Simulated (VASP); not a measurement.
# Pt (Im-3m) in VASP: further runs

The runs below take Pt through single point, with PBE.

Everything below comes from runs of VASP 6.6.1. Logs are shortened: lines on timing, memory, paths and dates and some standing lists are left out, and cuts for length are marked.

## 1. The cell of the first run

Symmetry: Im-3m, No. 229, cubic system. Conventional cell: a = 3.099 Å, b = 3.099 Å, c = 3.099 Å, α = 90.00°, β = 90.00°, γ = 90.00°. Pt (site symmetry m-3m) has 14 Pt at 2.68 to 3.10 Å within 3.5 Å.

## 2. Single point, PBE (volume scaled by 0.9405)

INCAR

```
SYSTEM = Pt
PREC = Accurate
ENCUT = 520
EDIFF = 1E-6
ISMEAR = -1
SIGMA = 0.05
LREAL = .False.
LASPH = .True.
NELM = 100
ALGO = Normal
ISIF = 2
LWAVE = .False.
LCHARG = .False.
GGA = PE
NBANDS = 11
```

KPOINTS

```
regular mesh
0
Gamma
  15 15 15
  0 0 0
```

POSCAR

```
Pt
1.0
   -1.5493196565      1.5493196565      1.5493196565
    1.5493196565     -1.5493196565      1.5493196565
    1.5493196565      1.5493196565     -1.5493196565
Pt
1
Direct
    0.0000000000      0.0000000000      0.0000000000
```

Potentials or basis: VASP PAW PBE potentials, release 64 (Pt).

On the command line:

```
> cat potpaw_PBE.64/Pt/POTCAR > POTCAR
> mpirun -np 1 vasp_std > vasp.out
```

OUTCAR:

```text
SYSTEM = Pt
   PREC = Accurate
   ENCUT = 520
   EDIFF = 1E-6
   ISMEAR = -1
   LREAL = .False.
   LASPH = .True.
   NELM = 100
   ISIF = 2
   GGA = PE

 ion  position               nearest neighbor table
   1  0.000  0.000  0.000-

  LATTYP: Found a body centered cubic cell.
 ALAT       =     3.0986393130

  Lattice vectors:

 A1 = (  -1.5493196565,   1.5493196565,   1.5493196565)
 A2 = (   1.5493196565,  -1.5493196565,   1.5493196565)
 A3 = (   1.5493196565,   1.5493196565,  -1.5493196565)

Analysis of symmetry for initial positions (statically):
=====================================================================
 Subroutine PRICEL returns:
 Original cell was already a primitive cell.

 Routine SETGRP: Setting up the symmetry group for a
 body centered cubic supercell.

 Subroutine GETGRP returns: Found 48 space group operations
 (whereof 48 operations were pure point group operations)
 out of a pool of 48 trial point group operations.

The static configuration has the point symmetry O_h .

Analysis of symmetry for dynamics (positions and initial velocities):
=====================================================================
 Subroutine PRICEL returns:
 Original cell was already a primitive cell.

 Routine SETGRP: Setting up the symmetry group for a
 body centered cubic supercell.

 Subroutine GETGRP returns: Found 48 space group operations
 (whereof 48 operations were pure point group operations)
 out of a pool of 48 trial point group operations.

The dynamic configuration has the point symmetry O_h .

 Subroutine INISYM returns: Found 48 space group operations
 (whereof 48 operations are pure point group operations),
 and found     1 'primitive' translations

----------------------------------------------------------------------------------------

                                     Primitive cell

  volume of cell :      14.8759

  direct lattice vectors                    reciprocal lattice vectors
    -1.549319657  1.549319657  1.549319657     0.000000000  0.322722298  0.322722298
     1.549319657 -1.549319657  1.549319657     0.322722298  0.000000000  0.322722298
     1.549319657  1.549319657 -1.549319657     0.322722298  0.322722298  0.000000000

  length of vectors
     2.683500362  2.683500362  2.683500362     0.456398251  0.456398251  0.456398251

  position of ions in fractional coordinates (direct lattice)
     0.000000000  0.000000000  0.000000000

  ion indices of the primitive-cell ions
   primitive index   ion index
                 1           1

----------------------------------------------------------------------------------------

 KPOINTS: regular mesh

Automatic generation of k-mesh.
 Grid dimensions read from file:
 generate k-points for:   15   15   15

 Generating k-lattice:

  Cartesian coordinates                     Fractional coordinates (reciprocal lattice)
     0.000000000  0.021514820  0.021514820     0.066666667  0.000000000  0.000000000
     0.021514820  0.000000000  0.021514820     0.000000000  0.066666667  0.000000000
     0.021514820  0.021514820  0.000000000     0.000000000  0.000000000  0.066666667

  Length of vectors
     0.030426550  0.030426550  0.030426550

  Shift w.r.t. Gamma in fractional coordinates (k-lattice)
     0.000000000  0.000000000  0.000000000

 Subroutine IBZKPT returns following result:
 ===========================================

 Found    120 irreducible k-points:

 Following reciprocal coordinates:
            Coordinates               Weight
  0.000000  0.000000  0.000000      1.000000
  0.066667  0.000000  0.000000     12.000000
  0.133333  0.000000  0.000000     12.000000
  0.200000  0.000000  0.000000     12.000000
  0.266667  0.000000  0.000000     12.000000
  0.333333  0.000000  0.000000     12.000000
[... 16 lines left out ...]
  0.333333  0.200000  0.000000     48.000000
  0.400000  0.200000  0.000000     24.000000
 [... further k-points ...]
   k-points           NKPTS =    120   k-points in BZ     NKDIM =    120   number of bands    NBANDS=     11
   number of dos      NEDOS =    301   number of ions     NIONS =      1
   total plane-waves  NPLWV =   8000
   dimension x,y,z NGX =    20 NGY =   20 NGZ =   20
   dimension x,y,z NGXF=    40 NGYF=   40 NGZF=   40
   ions per type =               1
   NGX,Y,Z   is equivalent  to a cutoff of  12.39, 12.39, 12.39 a.u.
   NGXF,Y,Z  is equivalent  to a cutoff of  24.78, 24.78, 24.78 a.u.
 SYSTEM =  Pt
   PREC   = accura    normal or accurate (medium, high low for compatibility)
   ISTART =      0    job   : 0-new  1-cont  2-samecut
   ICHARG =      2    charge: 1-file 2-atom 10-const
   ISPIN  =      1    spin polarized calculation?
   LNONCOLLINEAR =      F non collinear calculations
   LSORBIT =      F    spin-orbit coupling
   LASPH  =      T    aspherical Exc in radial PAW
   ENCUT  =  520.0 eV  38.22 Ry    6.18 a.u.   4.99  4.99  4.99*2*pi/ulx,y,z
   NELM   =    100;   NELMIN=  2; NELMDL= -5     # of ELM steps
   EDIFF  = 0.1E-05   stopping-criterion for ELM
   LREAL  =      F    real-space projection
   EDIFFG = 0.1E-04   stopping-criterion for IOM
   NSW    =      0    number of steps for IOM
   IBRION =     -1    ionic relax: 0-MD 1-quasi-New 2-CG
   NFREE  =      0    steps in history (QN), initial steepest desc. (CG)
   ISIF   =      2    stress and relaxation
   ISYM   =      2    0-nonsym 1-usesym 2-fastsym
   POTIM  = 0.5000    time-step for ionic-motion
   TEBEG  =    0.0;   TEEND  =   0.0 temperature during run
   PSTRESS=    0.0 pullay stress
   NELECT =      10.0000    total number of electrons
   NUPDOWN=      -1.0000    fix difference up-down
   EMIN   =  10.00;   EMAX   =-10.00  energy-range for DOS
   EFERMI =   0.00;   METHOD = LEGACY
   ISMEAR =    -1;   SIGMA  =   0.05  broadening in eV -4-tet -1-fermi 0-gaus
   EFERMI_NEDOS =   21; number of points for ismear=-14 and -15
   IALGO  =     38    algorithm
   IMIX   =      4    mixing-type and parameters
     AMIX     =   0.40;   BMIX     =  1.00
     AMIX_MAG =   1.60;   BMIX_MAG =  1.00
  volume/ion in A,a.u.               =      14.88       100.39
  Fermi-wavevector in a.u.,A,eV,Ry     =   1.434103  2.710062 27.982457  2.056653
  Thomas-Fermi vector in A             =   2.553549
   LORBIT       =      0    0 simple, 1 ext, 2 COOP (PROOUT), +10 PAW based schemes
   GGA     = PE    functional components
   LHFCALC =     F    Hartree Fock is set to
   AEXX    =    0.0000 exact exchange contribution
   IVDW    =     0    specifies the selected vdW correction
   LEPSILON=     F    determine dielectric tensor
   LRPA    =     F    only Hartree local field effects (RPA)
 non-spin polarized calculation
  energy-cutoff  :      520.00
  volume of cell :       14.88
 maximum number of plane-waves:       414
   NGX =  9   NGY =  9   NGZ =  9

 number of electron      10.0000001 magnetization

 Free energy of the ion-electron system (eV)
  ---------------------------------------------------
  ext. energy  EPLUGINS =         0.00000000
  ---------------------------------------------------
  free energy    TOTEN  =        -5.96931652 eV

  energy without entropy =       -5.96411191  energy(sigma->0) =       -5.96671421

 E-fermi :  11.3154     XC(G=0): -13.5656

 val. band max:       11.3076640492   @ k =  -0.2667   0.3333   0.1333
 cond. band min:      11.3331240681   @ k =  -0.4000   0.4000   0.0667
 fundamental gap:      0.0254600189
 Fermi energy:        11.3153789598

 k-point     1 :       0.0000    0.0000    0.0000
  band No.  band energies     occupation
      1       1.1727      2.00000
      2       7.4845      2.00000
      3       7.4845      2.00000
      4       7.4845      2.00000
      5      10.1978      2.00000
      6      10.1978      2.00000
      7      28.3742      0.00000
      8      28.3742      0.00000
      9      28.3742      0.00000
     10      39.1849      0.00000
     11      39.1849      0.00000

 k-point     2 :       0.0667    0.0000    0.0000
  band No.  band energies     occupation
      1       1.3646      2.00000
      2       7.4058      2.00000
      3       7.4832      2.00000
      4       7.6422      2.00000
      5      10.0944      2.00000
      6      10.2030      2.00000
      7      28.4728      0.00000
      8      28.5690      0.00000
      9      28.6634      0.00000
     10      36.9750      0.00000
     11      37.6734      0.00000

 k-point     3 :       0.1333    0.0000    0.0000
  band No.  band energies     occupation
      1       1.9149      2.00000
      2       7.1899      2.00000
      3       7.4642      2.00000
      4       8.1055      2.00000
      5       9.8736      2.00000
      6      10.2223      2.00000
      7      28.5906      0.00000
      8      28.8124      0.00000
      9      29.5023      0.00000
     10      35.0929      0.00000
     11      35.4943      0.00000

 k-point     4 :       0.2000    0.0000    0.0000
  band No.  band energies     occupation
      1       2.7278      2.00000
      2       6.8880      2.00000
      3       7.4359      2.00000
      4       8.8421      2.00000
      5       9.7234      2.00000
      6      10.2643      2.00000
      7      27.9925      0.00000
      8      28.2136      0.00000
      9      30.8114      0.00000
     10      34.4004      0.00000
     11      34.4881      0.00000
[... 239 lines left out ...]
 k-point    22 :       0.2667    0.2000    0.0000
  band No.  band energies     occupation
      1       5.0606      2.00000
      2       6.4049      2.00000
      3       7.4133      2.00000
      4       9.7712      2.00000
      5      10.6448      2.00000
      6      13.4325      0.00000
      7      21.1442      0.00000
      8      24.5166      0.00000
      9      27.9218      0.00000
     10      32.8715      0.00000
     11      36.7669      0.00000

 k-point    23 :       0.3333    0.2000    0.0000
  band No.  band energies     occupation
      1       5.0785      2.00000
      2       6.2900      2.00000
      3       8.0167      2.00000
      4       9.9524      2.00000
      5      10.7968      1.99994
      6      14.9789      0.00000
      7      18.9283      0.00000
      8      23.4815      0.00000
      9      27.4130      0.00000
     10      33.8869      0.00000
     11      35.9180      0.00000

 k-point    24 :       0.4000    0.2000    0.0000
  band No.  band energies     occupation
      1       5.0561      2.00000
      2       6.2550      2.00000
      3       8.2648      2.00000
      4       9.9959      2.00000
      5      10.9415      1.99887
      6      16.1010      0.00000
      7      17.5464      0.00000
      8      23.0655      0.00000
      9      27.2398      0.00000
     10      34.8416      0.00000
     11      34.9694      0.00000

 [... further k-points ...]
[... 5 lines left out ...]
  --------------------------------------------------------------------------------------
  -------------------------------------------------------------------------------------
  Total        1.5488188      1.5488188      1.5488188     -0.0000000     -0.0000000     -0.0000000
  in kB      166.8123141    166.8123141    166.8123141     -0.0000000     -0.0000000     -0.0000000
  external PRESSURE =     166.8123141 kB  Pullay stress =       0.0000000 kB

 VOLUME and BASIS-vectors are now :
 -----------------------------------------------------------------------------
  energy-cutoff  :      520.00
  volume of cell :       14.88
      direct lattice vectors                 reciprocal lattice vectors
    -1.549319657  1.549319657  1.549319657     0.000000000  0.322722298  0.322722298
     1.549319657 -1.549319657  1.549319657     0.322722298  0.000000000  0.322722298
     1.549319657  1.549319657 -1.549319657     0.322722298  0.322722298  0.000000000

 POSITION                                       TOTAL-FORCE (eV/Angst)
 -----------------------------------------------------------------------------------
      0.00000      0.00000      0.00000         0.000000      0.000000      0.000000
 -----------------------------------------------------------------------------------
    total drift:                                0.000000     -0.000000      0.000000

  FREE ENERGIE OF THE ION-ELECTRON SYSTEM (eV)
  ---------------------------------------------------
  free  energy   TOTEN  =        -5.9693165198 eV

  energy  without entropy=       -5.9641119070  energy(sigma->0) =       -5.96671421
```

Wall time 20 s (1 thread of Intel Xeon Platinum 8375C at 2.90GHz (Ice Lake), shared host); peak memory 0.14 GiB.

Results:

| Quantity | Value |
| --- | --- |
| Free energy | -5.9693 eV |
| Pressure | 16.7 GPa |
| Band gap on the k mesh | zero (band 5 reaches 12.36 eV, above the bottom of band 6 at 10.03 eV) |

Caveat: spin-orbit coupling is left out, which moves the levels of the heavy elements.

## 3. Single point, PBE (volume scaled by 0.98)

INCAR

```
ALGO = Normal ; EDIFF = 1E-6
ENCUT = 520 ; GGA = PE
ISIF = 2 ; ISMEAR = -1
LASPH = True ; LCHARG = True
LELF = True ; LREAL = False
LVHAR = True ; LWAVE = False
NBANDS = 11 ; NELM = 80
PREC = Accurate ; SIGMA = 0.05
```

KPOINTS

```
k-points
0
Gamma
  15 15 15
```

POSCAR

```
Pt
1.0
   -1.5707128239      1.5707128239      1.5707128239
    1.5707128239     -1.5707128239      1.5707128239
    1.5707128239      1.5707128239     -1.5707128239
Pt
1
Direct
    0.0000000000      0.0000000000      0.0000000000
```

Potentials or basis: VASP PAW PBE potentials, release 64 (Pt).

On the command line:

```
> cat potpaw_PBE.64/Pt/POTCAR > POTCAR
> mpirun -np 1 vasp_std > vasp.out
```

Wall time 20 s (1 thread of Intel Xeon Platinum 8375C at 2.90GHz (Ice Lake), shared host); peak memory 0.14 GiB.

It converged, with:

```yaml
Free_energy: -6.0103 eV
Pressure: 4.6 GPa
Band_gap_on_the_k_mesh: zero (band 5 reaches 11.52 eV, above the bottom of band 6 at 9.36 eV)
```

Levels at points of the mesh, in eV from the Fermi level:
```
           k point  band 1  band 2  band 3  band 4  band 5  band 6  band 7  band 8  band 9  band 10
(0.00, 0.00, 0.00)   -9.71   -3.60   -3.60   -3.60   -1.05   -1.05   17.08   17.08   17.08    27.35
```

Caveat: spin-orbit coupling is left out, which moves the levels of the heavy elements.
